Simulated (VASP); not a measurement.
# In13Se11 (a cell with a defect) in VASP: further runs

The runs below take In13Se11 (a cell with a defect) through single point, with PBEsol.

Program: VASP 6.6.1. These are calculated values, not measurements. Logs are shortened: lines on timing, memory, paths and dates and some standing lists are left out, and cuts for length are marked.

## (1) The cell of the first run

The cell holds a defect, 24 atoms: a = 7.947 Å, b = 11.921 Å, c = 8.447 Å, α = 76.40°, β = 76.40°, γ = 60.00°.

## (2) Single point, PBEsol, collinear spin

INCAR reads:

```
SYSTEM = In13Se11
  PREC = Accurate
  ENCUT = 400
  EDIFF = 1E-6
  ISMEAR = 0
  SIGMA = 0.01
  LREAL = .False.
  LASPH = .True.
  NELM = 200
  ALGO = Normal
  ISIF = 2
  LWAVE = .False.
  LCHARG = .False.
  ISPIN = 2
  MAGMOM = 0.03 0.04 0 0 0.08 0 0 0.01 0.04 0.02 0.04 0 0.01 0.03 0 0.04 0.03 0.02 0 0.02 0.05 0.03 0 0.02
  LORBIT = 11
  NUPDOWN = 1.0
  GGA = PS
  NELECT = 237.0
  NBANDS = 140
  GGA_COMPAT = .False.
```

KPOINTS reads:

```
Automatic mesh
0
Gamma
  1 1 1
  0.25 0.25 0.25
```

POSCAR reads:

```
In13Se11
1.0
   -3.9736966600      6.8826445000      0.0000000000
  -11.9210899700      0.0000000000      0.0000000000
   -1.9868483300      1.1471074200      8.1298164600
In Se
13 11
Direct
    0.4250658139      0.3234175337      0.3161067489
    0.4816797411      0.3248137104     -0.0360827358
    0.4220336174      0.6506394386      0.3477042156
    0.5245448295      0.6401430460      0.0115110943
    0.2135090639      0.4737216850      0.7315087655
    0.4156717460      0.9813482421      0.3421761237
    0.5090092267      0.9896306099      0.0004592739
    0.9137343800      0.3173799315      0.3250476944
    1.0802755252      0.3277138898     -0.0060311501
    0.9112914658      0.6539992609      0.3469753884
    1.0295468466      0.6175527610      0.0157358960
    0.9151285806      0.9852209051      0.3399849538
    1.0216074431      0.9839558912      0.0034795484
    0.2156741320      0.1067526283      0.8302795376
    0.0568390529      0.0729101081      0.5040548255
    0.0675663155      0.4063185007      0.5047461917
    0.2101803602      0.7668662391      0.8667268350
    0.0577371630      0.7451203473      0.5110856462
    0.7324592703      0.0939545725      0.8320397112
    0.5533051797      0.0795157200      0.4970985821
    0.7290689610      0.4289391261      0.8715608443
    0.5603128453      0.4093919865      0.5083498699
    0.7111694234      0.7737000580      0.8632525330
    0.5516561543      0.7436645783      0.5181850233
```

Potentials or basis: VASP PAW PBE potentials, release 64 (In_d, Se).

On the command line:

```sh
cat potpaw_PBE.64/In_d/POTCAR potpaw_PBE.64/Se/POTCAR > POTCAR
mpirun -np 1 vasp_std > vasp.out
```

OUTCAR:

```text
SYSTEM = In13Se11
   PREC = Accurate
   ENCUT = 400
   EDIFF = 1E-6
   ISMEAR = 0
   LREAL = .False.
   LASPH = .True.
   NELM = 200
   ISIF = 2
   ISPIN = 2
   LORBIT = 11
   NUPDOWN = 1.0
   GGA = PS
   NELECT = 237.0

 ion  position               nearest neighbor table
   1  0.425  0.323  0.316-  16 2.72  20 2.74  22 2.75   2 2.90   8 3.87   5 3.94   3 3.96  12 3.97
                            10 4.02
   2  0.482  0.325  0.964-  21 2.70  19 2.77   5 2.84   1 2.90   9 3.12  11 3.57   7 3.83
   3  0.422  0.651  0.348-  24 2.64  22 2.65  18 2.67   4 2.78   6 3.91  10 3.91   5 3.93   8 3.95
                             1 3.96  12 4.01
   4  0.525  0.640  0.012-  21 2.60  17 2.61  23 2.62   3 2.78  11 3.89
   5  0.214  0.474  0.732-  22 2.80   9 2.83   2 2.84  16 2.89  11 2.94  18 3.12   3 3.93   1 3.94
                            10 4.02
   6  0.416  0.981  0.342-  15 2.64  20 2.64  24 2.67   7 2.80   3 3.91  10 3.92  12 3.96  12 3.99
                             8 4.00
   7  0.509  0.990  0.000-  14 2.61  19 2.63  23 2.63   6 2.80   9 3.76   2 3.83  13 3.90
   8  0.914  0.317  0.325-  22 2.68  15 2.74   9 2.80  16 2.80   1 3.87  12 3.93   3 3.95   6 4.00

   9  0.080  0.328  0.994-  21 2.78   8 2.80   5 2.83  14 2.86   2 3.12  11 3.32   7 3.76
  10  0.911  0.654  0.347-  24 2.67  18 2.68  16 2.70  11 2.80   3 3.91   6 3.92  12 3.95   1 4.02
                             5 4.02
  11  0.030  0.618  0.016-  23 2.69  17 2.73  10 2.80   5 2.94   9 3.32   2 3.57   4 3.89
  12  0.915  0.985  0.340-  15 2.62  20 2.64  18 2.67  13 2.77   8 3.93  10 3.95   6 3.96   1 3.97
                             6 3.99   3 4.01
  13  0.022  0.984  0.003-  19 2.60  14 2.62  17 2.64  12 2.77   7 3.90
  14  0.216  0.107  0.830-   7 2.61  13 2.62   9 2.86
  15  0.057  0.073  0.504-  12 2.62   6 2.64   8 2.74
  16  0.068  0.406  0.505-  10 2.70   1 2.72   8 2.80   5 2.89
  17  0.210  0.767  0.867-   4 2.61  13 2.64  11 2.73
  18  0.058  0.745  0.511-   3 2.67  12 2.67  10 2.68   5 3.12
  19  0.732  0.094  0.832-  13 2.60   7 2.63   2 2.77
  20  0.553  0.080  0.497-   6 2.64  12 2.64   1 2.74
  21  0.729  0.429  0.872-   4 2.60   2 2.70   9 2.78
  22  0.560  0.409  0.508-   3 2.65   8 2.68   1 2.75   5 2.80
  23  0.711  0.774  0.863-   4 2.62   7 2.63  11 2.69
  24  0.552  0.744  0.518-   3 2.64   6 2.67  10 2.67

  LATTYP: Found a triclinic cell.
 ALAT       =     7.9473933122
 B/A-ratio  =     3.5733837635
 C/A-ratio  =     1.2766236247
 COS(alpha) =     0.0253107468
 COS(beta)  =     0.5874871692
 COS(gamma) =     0.7695786913

  Lattice vectors:

 A1 = (  -3.9736966600,   6.8826445000,   0.0000000000)
 A2 = (  -3.9736966700,  22.9421483400,  16.2596329200)
 A3 = (  -1.9868483300,   5.7355370800,  -8.1298164600)

Analysis of symmetry for initial positions (statically):
=====================================================================
 Subroutine PRICEL returns:
 Original cell was already a primitive cell.

 Routine SETGRP: Setting up the symmetry group for a
 triclinic supercell.

 Subroutine GETGRP returns: Found  1 space group operations
 (whereof  1 operations were pure point group operations)
 out of a pool of  2 trial point group operations.

The static configuration has the point symmetry C_1 .

Analysis of symmetry for dynamics (positions and initial velocities):
=====================================================================
 Subroutine PRICEL returns:
 Original cell was already a primitive cell.

 Routine SETGRP: Setting up the symmetry group for a
 triclinic supercell.

 Subroutine GETGRP returns: Found  1 space group operations
 (whereof  1 operations were pure point group operations)
 out of a pool of  2 trial point group operations.

The dynamic configuration has the point symmetry C_1 .

Analysis of structural, dynamic, and magnetic symmetry:
=====================================================================
 Subroutine PRICEL returns:
 Original cell was already a primitive cell.

 Routine SETGRP: Setting up the symmetry group for a
 triclinic supercell.

 Subroutine GETGRP returns: Found  1 space group operations
 (whereof  1 operations were pure point group operations)
 out of a pool of  2 trial point group operations.

The overall configuration has the point symmetry C_1 .

 Subroutine INISYM returns: Found  1 space group operations
 (whereof  1 operations are pure point group operations),
 and found     1 'primitive' translations

----------------------------------------------------------------------------------------

                                     Primitive cell

  volume of cell :     667.0403

  direct lattice vectors                    reciprocal lattice vectors
    -3.973696660  6.882644500  0.000000000     0.000000000  0.145292990 -0.020500668
[... 80 lines left out ...]
 Subroutine IBZKPT returns following result:
 ===========================================

 Found      1 irreducible k-points:

 Following reciprocal coordinates:
            Coordinates               Weight
  0.250000  0.250000  0.250000      2.000000
   k-points           NKPTS =      1   k-points in BZ     NKDIM =      1   number of bands    NBANDS=    140
   number of dos      NEDOS =    301   number of ions     NIONS =     24
   total plane-waves  NPLWV = 241920
   dimension x,y,z NGX =    54 NGY =   80 NGZ =   56
   dimension x,y,z NGXF=   108 NGYF=  160 NGZF=  112
   ions per type =              13  11
   NGX,Y,Z   is equivalent  to a cutoff of  11.30, 11.16, 11.02 a.u.
   NGXF,Y,Z  is equivalent  to a cutoff of  22.59, 22.31, 22.04 a.u.
 SYSTEM =  In13Se11
   PREC   = accura    normal or accurate (medium, high low for compatibility)
   ISTART =      0    job   : 0-new  1-cont  2-samecut
   ICHARG =      2    charge: 1-file 2-atom 10-const
   ISPIN  =      2    spin polarized calculation?
   LNONCOLLINEAR =      F non collinear calculations
   LSORBIT =      F    spin-orbit coupling
   LASPH  =      T    aspherical Exc in radial PAW
   ENCUT  =  400.0 eV  29.40 Ry    5.42 a.u.  12.96 19.44 13.78*2*pi/ulx,y,z
   NELM   =    200;   NELMIN=  2; NELMDL= -5     # of ELM steps
   EDIFF  = 0.1E-05   stopping-criterion for ELM
   LREAL  =      F    real-space projection
   EDIFFG = 0.1E-04   stopping-criterion for IOM
   NSW    =      0    number of steps for IOM
   IBRION =     -1    ionic relax: 0-MD 1-quasi-New 2-CG
   NFREE  =      0    steps in history (QN), initial steepest desc. (CG)
   ISIF   =      2    stress and relaxation
   ISYM   =      2    0-nonsym 1-usesym 2-fastsym
   POTIM  = 0.5000    time-step for ionic-motion
   TEBEG  =    0.0;   TEEND  =   0.0 temperature during run
   PSTRESS=    0.0 pullay stress
   NELECT =     237.0000    total number of electrons
   NUPDOWN=       1.0000    fix difference up-down
   EMIN   =  10.00;   EMAX   =-10.00  energy-range for DOS
   EFERMI =   0.00;   METHOD = LEGACY
   ISMEAR =     0;   SIGMA  =   0.01  broadening in eV -4-tet -1-fermi 0-gaus
   EFERMI_NEDOS =   21; number of points for ismear=-14 and -15
   IALGO  =     38    algorithm
   IMIX   =      4    mixing-type and parameters
     AMIX     =   0.40;   BMIX     =  1.00
     AMIX_MAG =   1.60;   BMIX_MAG =  1.00
  volume/ion in A,a.u.               =      27.79       187.56
  Fermi-wavevector in a.u.,A,eV,Ry     =   1.159508  2.191152 18.292460  1.344458
  Thomas-Fermi vector in A             =   2.296099
   LORBIT       =     11    0 simple, 1 ext, 2 COOP (PROOUT), +10 PAW based schemes
   GGA     = PS    functional components
   LHFCALC =     F    Hartree Fock is set to
   AEXX    =    0.0000 exact exchange contribution
   IVDW    =     0    specifies the selected vdW correction
   LEPSILON=     F    determine dielectric tensor
   LRPA    =     F    only Hartree local field effects (RPA)
 spin polarized calculation
 Gauss-broadening in eV      SIGMA  =   0.01
  energy-cutoff  :      400.00
  volume of cell :      667.04
 maximum number of plane-waves:     12120
 NGX is ok and might be reduce to    54

 number of electron     237.0000003 magnetization       1.0000173

 Free energy of the ion-electron system (eV)
  ---------------------------------------------------
  ext. energy  EPLUGINS =         0.00000000
  ---------------------------------------------------
  free energy    TOTEN  =       -81.11997162 eV

  energy without entropy =      -81.11997162  energy(sigma->0) =      -81.11997162

 E-fermi :   4.8351     XC(G=0):  -9.5154

 val. band max:        5.0609468110   @ k =   0.2500   0.2500   0.2500
 cond. band min:       5.2313885082   @ k =   0.2500   0.2500   0.2500
 fundamental gap:      0.1704416972
 Fermi energy:         5.1161654972

 spin component 1

 k-point     1 :       0.2500    0.2500    0.2500
  band No.  band energies     occupation
      1     -10.3871      1.00000
      2     -10.3645      1.00000
      3     -10.3547      1.00000
      4     -10.3118      1.00000
      5     -10.2858      1.00000
      6     -10.2628      1.00000
[... 122 lines left out ...]
    129       7.3511      0.00000
    130       7.5271      0.00000
 Fermi energy:         4.8350713563

 spin component 2

 k-point     1 :       0.2500    0.2500    0.2500
  band No.  band energies     occupation
      1     -10.3835      1.00000
      2     -10.3608      1.00000
      3     -10.3514      1.00000
      4     -10.3094      1.00000
      5     -10.2837      1.00000
      6     -10.2596      1.00000
[... 122 lines left out ...]
    129       7.3929      0.00000
    130       7.5602      0.00000
 [bands above 130 left out]

------------------------ aborting loop because EDIFF is reached ----------------------------------------

  FORCE on cell =-STRESS in cart. coord.  units (eV):
  Direction    XX          YY          ZZ          XY          YZ          ZX
  --------------------------------------------------------------------------------------
  -------------------------------------------------------------------------------------
  Total       21.9742417     25.2360314     22.8352655     -0.4388747      1.4327613      2.8220189
  in kB       52.7803706     60.6149286     54.8484808     -1.0541420      3.4413780      6.7782635
  external PRESSURE =      56.0812600 kB  Pullay stress =       0.0000000 kB

 VOLUME and BASIS-vectors are now :
 -----------------------------------------------------------------------------
  energy-cutoff  :      400.00
  volume of cell :      667.04
      direct lattice vectors                 reciprocal lattice vectors
    -3.973696660  6.882644500  0.000000000     0.000000000  0.145292990 -0.020500668
   -11.921089970  0.000000000  0.000000000    -0.083884947 -0.048430997 -0.013667112
    -1.986848330  1.147107420  8.129816460     0.000000000  0.000000000  0.123004007

 POSITION                                       TOTAL-FORCE (eV/Angst)
 -----------------------------------------------------------------------------------
     -6.17263      3.28819      2.56989        -0.001132      0.003719     -0.019594
     -7.70134      4.42095      7.83647        -0.004188     -0.010277      0.004958
    -10.12420      3.30356      2.82677        -0.004118     -0.008231     -0.017030
     -9.73846      3.62346      0.09358         0.013853      0.009866      0.014234
     -7.94910      2.30863      5.94703        -0.008185      0.012028      0.001663
    -14.03035      3.25343      2.78183         0.002914     -0.012194     -0.015713
[... 16 lines left out ...]
    -13.76447      5.88497      7.01808        -0.002371      0.001264     -0.015367
    -12.08696      4.39127      4.21275        -0.001865      0.006281      0.024258
 -----------------------------------------------------------------------------------
    total drift:                                0.001774      0.001806      0.001698

  FREE ENERGIE OF THE ION-ELECTRON SYSTEM (eV)
  ---------------------------------------------------
  free  energy   TOTEN  =       -81.1199716170 eV

  energy  without entropy=      -81.1199716170  energy(sigma->0) =      -81.11997162

 total charge

# of ion       s       p       d       tot
------------------------------------------
    1        0.944   0.576   9.873  11.393
    2        0.950   0.612   9.874  11.436
    3        0.890   0.679   9.885  11.453
    4        0.862   0.710   9.894  11.465
    5        1.008   0.589   9.868  11.465
    6        0.882   0.679   9.886  11.447
[... 16 lines left out ...]
   23        1.478   2.342   0.027   3.847
   24        1.485   2.324   0.027   3.835
--------------------------------------------------
tot         28.348  33.962 128.740 191.050

 magnetization (x)

# of ion       s       p       d       tot
------------------------------------------
    1        0.023   0.008   0.001   0.033
    2        0.026   0.022   0.003   0.051
    3        0.001  -0.001   0.000  -0.000
    4        0.001  -0.001   0.001   0.000
    5        0.046   0.041   0.005   0.092
    6       -0.000  -0.001   0.000  -0.000
[... 16 lines left out ...]
   23       -0.000   0.000   0.000   0.001
   24        0.001   0.020   0.000   0.020
--------------------------------------------------
tot          0.177   0.356   0.030   0.563
```

Wall time 5.5 min (1 thread of Oxide Virtual Turin-like, shared host); peak memory 0.68 GiB.

What came out:

| Item | Value |
| --- | --- |
| Free energy | -81.1200 eV |
| Largest force | 0.034 eV/Å |
| Net moment | 1.00 μB per cell |
| Site moments | In +0.03, +0.05, -0.00, +0.00, +0.09, +0.02, +0.06, +0.01 (each value once); Se +0.03, +0.00, +0.04, +0.02, +0.01, -0.00 (each value once) μB |
| Valence electrons inside the program's atomic spheres | In 11.39, 11.44, 11.45, 11.46, 11.47 (each value once); Se 3.83, 3.84, 3.82, 3.85 (each value once) |

Forces on the atoms (eV/Å):
```
In  -0.001  0.004 -0.020
In  -0.004 -0.010  0.005
In  -0.004 -0.008 -0.017
In   0.014  0.010  0.014
In  -0.008  0.012  0.002
In   0.003 -0.012 -0.016
In   0.000  0.008  0.012
In  -0.008 -0.011 -0.028
In  -0.009  0.007  0.001
In  -0.007 -0.013 -0.022
In   0.005  0.010  0.000
In  -0.006 -0.010 -0.015
In   0.009  0.018  0.008
Se   0.009 -0.011 -0.021
Se   0.006  0.007  0.022
Se   0.016  0.002  0.025
Se  -0.007 -0.014 -0.014
Se   0.003  0.006  0.027
Se  -0.003 -0.004 -0.027
Se  -0.008  0.006  0.023
Se  -0.001 -0.003 -0.001
Se   0.007  0.000  0.033
Se  -0.002  0.001 -0.015
Se  -0.002  0.006  0.024
```

Caveat: the k points lie up to 0.83 Å⁻¹ apart, too coarse for converged energies, forces and pressures; the cell carries a net charge on a neutralising background, which shifts energy and pressure; the cell is charged against a uniform background, so pressure and absolute levels hang on convention; the PAW data sets were made with another functional, which shifts forces and pressure a little; spin-orbit coupling is left out, which moves the levels of the heavy elements; the total moment is fixed, so each spin has its own Fermi level and the state may be an excited one.

## (3) Single point, PBEsol, collinear spin

INCAR reads:

```
SYSTEM = In13Se11
ALGO = Normal
EDIFF = 1E-6
ENCUT = 400
GGA = PS
GGA_COMPAT = .False.
ISIF = 2
ISMEAR = 0
ISPIN = 2
LASPH = .True.
LCHARG = .True.
LELF = .True.
LORBIT = 11
LREAL = .False.
LVHAR = .True.
LWAVE = .False.
MAGMOM = 0.03 0.07 0 0 0.06 0 0 0.01 0.02 0 0.03 0.01 0.01 0.05 0 0.02 0.04 0.02 0.06 0.02 0.02 0.03 0.03 0
NBANDS = 140
NELM = 200
NUPDOWN = 1.0
PREC = Accurate
SIGMA = 0.01
```

KPOINTS is that of step 2.

POSCAR reads:

```
In13Se11
1.0
   -3.9736966600      6.8826445000      0.0000000000
  -11.9210899700      0.0000000000      0.0000000000
   -1.9868483300      1.1471074200      8.1298164600
In Se
13 11
Direct
    0.4171867927      0.3114519019      0.3348501172
    0.4943675309      0.3162927093     -0.0128819103
    0.4251790020      0.6506874201      0.3279797349
    0.5050354654      0.6505193024     -0.0072838464
    0.2641171754      0.4910098133      0.7225666947
    0.4291972559      0.9698153645      0.3497984841
    0.5123199400      0.9845900501      0.0087143703
    0.9542584226      0.2988187502      0.3375299533
    1.0499846276      0.3567066487     -0.0033412243
    0.9148982145      0.6347643680      0.3544779320
    0.9842113597      0.6309056642      0.0141792419
    0.9217720788      0.9834369715      0.3399999077
    1.0204730078      0.9890833243     -0.0003398256
    0.2084153056      0.1251113343      0.8517072987
    0.0691884005      0.0630673725      0.5123149235
    0.0746339751      0.4003296172      0.5329312290
    0.1860010278      0.7668112624      0.8565344234
    0.0620296615      0.7374419012      0.4942425654
    0.7182414788      0.1023604431      0.8386463979
    0.5641971126      0.0709881837      0.5036637603
    0.7192517864      0.4318068218      0.8672084832
    0.5838955427      0.4035473152      0.4765812320
    0.6945097514      0.7822971406      0.8406124331
    0.5541434100      0.7308819413      0.5155789189
```

Potentials or basis: VASP PAW PBE potentials, release 64 (In_d, Se).

On the command line:

```sh
cat potpaw_PBE.64/In_d/POTCAR potpaw_PBE.64/Se/POTCAR > POTCAR
mpirun -np 1 vasp_std > vasp.out
```

Wall time 5.3 min (1 thread of Oxide Virtual Turin-like, shared host); peak memory 0.69 GiB.

Results (log left out):

| Item | Value |
| --- | --- |
| Free energy | -91.2947 eV |
| Pressure | 0.5 GPa |
| Largest force | 0.041 eV/Å |
| Net moment | 1.00 μB per cell |
| Site moments | In +0.04, +0.10, -0.00, +0.08, +0.00, +0.01, +0.03 (each value once); Se +0.05, -0.00, +0.01, +0.03, +0.02, +0.00 (each value once) μB |
| Valence electrons inside the program's atomic spheres | In 11.39, 11.40, 11.43, 11.44, 11.35, 11.42, 11.41, 11.38 (each value once); Se 3.79, 3.82, 3.80, 3.81, 3.84 (each value once) |

Forces in eV/Å, atoms in the order of the input:
```
In   0.005 -0.007 -0.033
In   0.000 -0.005  0.029
In  -0.005  0.002 -0.025
In  -0.003 -0.004  0.025
In  -0.019  0.005  0.009
In   0.000  0.002 -0.021
In   0.007  0.004  0.022
In  -0.007  0.012 -0.024
In  -0.009  0.012  0.015
In   0.003 -0.003 -0.040
In   0.018  0.004  0.037
In   0.005  0.007 -0.019
In   0.004 -0.006  0.009
Se  -0.012  0.003 -0.018
Se   0.001 -0.009  0.019
Se   0.011  0.005  0.021
Se  -0.010 -0.002 -0.015
Se   0.009 -0.010  0.018
Se  -0.016  0.018 -0.015
Se   0.019 -0.008  0.023
Se   0.025 -0.005 -0.022
Se  -0.003  0.000  0.013
Se  -0.026 -0.013 -0.022
Se   0.004 -0.002  0.013
```

Stress tensor (GPa, compression positive):
```
-0.22 -0.01  1.14
-0.01  1.28  0.33
 1.14  0.33  0.54
```

Caveat: the k points lie up to 0.83 Å⁻¹ apart, too coarse for converged energies, forces and pressures; the PAW data sets were made with another functional, which shifts forces and pressure a little; spin-orbit coupling is left out, which moves the levels of the heavy elements; the total moment is fixed, so each spin has its own Fermi level and the state may be an excited one.

(Part 1 of 2 ends here.)
